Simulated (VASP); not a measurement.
**Al3GaN4: single point with RPBE**

The system is Al3GaN4.

```
Al Ga N
1.0
     4.40699    0.00000    0.00000
     0.00000    4.40699    0.00000
     0.00000    0.00000    4.40699
Al Ga N
3 1 4
Direct
  0.50000 0.51702 0.00000
  0.50000 0.00000 0.50000
  0.00000 0.48298 0.50000
  0.00000 0.00000 0.00000
  0.75055 0.74471 0.26113
  0.73887 0.25529 0.75055
  0.24945 0.74471 0.73887
  0.26113 0.25529 0.24945
```

| Item | Value |
| --- | --- |
| Program | VASP 6.6.1 |
| Task | single point |
| Functional | RPBE |
| Potentials or basis | VASP PAW PBE potentials, release 64 (Al, Ga_d, N) |
| Cutoff | 600 eV |
| k mesh | 6 × 6 × 6, shifted |
| Occupations | gaussian, width 0.05 eV |
| Spin | no spin polarisation |
| Dipole correction | no |
| Further INCAR settings | ALGO = Normal; EDIFF = 1e-06; NBANDS = 31 |

| Property | Result |
| --- | --- |
| Pressure | 7.3 GPa |
| Largest force | 0.802 eV/Å |
| Band gap on the k mesh | 3.82 eV |

Forces in eV/Å, atoms in the order of the input:
```
Al   0.000 -0.802  0.000
Al   0.000  0.000  0.000
Al   0.000  0.802  0.000
Ga   0.000  0.000  0.000
N   -0.244 -0.100 -0.042
N    0.042  0.100 -0.244
N    0.244 -0.100  0.042
N   -0.042  0.100  0.244
```

Stress tensor (GPa, compression positive):
```
7.39 0.00 0.00
0.00 7.09 0.00
0.00 0.00 7.39
```

Levels at points of the mesh, in eV from the valence-band top:
| k point | band 18 | band 19 | band 20 | band 21 | band 22 | band 23 | band 24 | band 25 |
| --- | --- | --- | --- | --- | --- | --- | --- | --- |
| (0.08, 0.08, 0.08) | -1.84 | -0.58 | 0.00 | 0.00 | 3.82 | 3.87 | 3.88 | 4.11 |

Run time: 73 s on 1 thread of Intel(R) Xeon(R) Processor (Emerald Rapids) (shared host), peak memory 0.25 GiB.

Caveat: the cell stands under pressure; the PAW data sets were made with another functional, which shifts forces and pressure a little; a shifted mesh leaves out Γ, where band edges can lie. A k mesh can miss the band edges.
